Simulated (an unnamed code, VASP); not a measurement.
Two plane-wave programs on K2Li2C

The input INCAR:

```
SYSTEM = K2Li2C
PREC = Accurate ; ENCUT = 520
EDIFF = 1E-7 ; ISMEAR = 0
SIGMA = 0.1 ; LREAL = .False.
LASPH = .True. ; NELM = 150
ALGO = Normal ; ISIF = 2
LWAVE = .False. ; LCHARG = .False.
ISPIN = 2 ; MAGMOM = 0 0 0 0 1
LORBIT = 11 ; GGA = PE
NBANDS = 26
```

The input KPOINTS:

```
Automatic mesh
0
Gamma
  4 4 2
  0 0 0
```

Contents of POSCAR:

```
K2Li2C
1.0
    4.1105161694      0.0000000000      0.0000000000
    0.0000000000      4.1105161694      0.0000000000
    0.0000000000      0.0000000000      9.5598860532
K Li C
2 2 1
Direct
    0.5000000000      0.5000000000      0.7398895872
    0.5000000000      0.5000000000      0.2601104128
    0.0000000000      0.5000000000      0.0000000000
    0.5000000000      0.0000000000      0.0000000000
    0.0000000000      0.0000000000      0.0000000000
```

Input for the unnamed code:

```yaml
crystal:
  lattice:
    - [4.1105161694, 0.0, 0.0]
    - [0.0, 4.1105161694, 0.0]
    - [0.0, 0.0, 9.5598860532]
  atoms:
    - { symbol: K, position: [0.5, 0.5, 0.7398895872] }
    - { symbol: K, position: [0.5, 0.5, 0.2601104128] }
    - { symbol: Li, position: [0.0, 0.5, 0.0] }
    - { symbol: Li, position: [0.5, 0.0, 0.0] }
    - { symbol: C, position: [0.0, 0.0, 0.0], spin: 1.0 }
basis:
  ecutwfc: 420
kpoints:
  mp_grid: { grid: [4, 4, 2] }
hamiltonian:
  xc: pbe
scf:
  occupations: { method: gaussian, width: 0.1 }
  lower_state_search: "off"
output:
  forces: true
  stress: true
  eigenvalues: true
  populations: true
magnetization:
  spin_polarized: true
```

Alike in both runs: task single point; functional PBE; k mesh 4 × 4 × 2; occupations gaussian, width 0.1 eV; collinear spin.

|  | VASP | unnamed code |
| --- | --- | --- |
| version | VASP 6.6.1 | unnamed code |
| potentials or method | VASP PAW PBE potentials, release 64 (K_sv, Li_sv, C) | scalar-relativistic, plane waves, PAW |
| plane-wave cutoff (eV) | 520 | 420 |
| valence electrons in the cell | 28 | 28 |

```csv
,VASP,unnamed code,unnamed code less VASP
gap on the k mesh at the Fermi level (eV),none,none,-
rms of the force components (eV/Å),0.021,0.020,-0.0011
net moment per atom (μB),0.17,0.17,0.000
size of the moment on the site where the two differ most (μB),0.29,0.37,+0.077
```

Site moments also hang on the region over which each program counts them. Atom by atom the forces differ by 0.001 eV/Å (rms over components). A gap of «none» marks a metal or a gap that the smearing closes. The functional is the same, so the differences come from potentials, cutoffs and numerics.

The k mesh is coarse, so the values compare programs but aren't converged. Noted on VASP's run: the cutoff is under 1.25 times that of the potentials, so the pressure is a little rough.

Run times:

- unnamed code: 7.7 s of wall time on 1 thread of an Arm Neoverse V2, started by `dft run input.yaml --threads 1 --pin off --max-ram 2560MiB --backend cpu --events-out ev --progress --plain --runs-dir out`.

Each run was timed once on a host shared with other jobs, which can slow it. A time includes anything else that the run computed. The unnamed code was a development build.
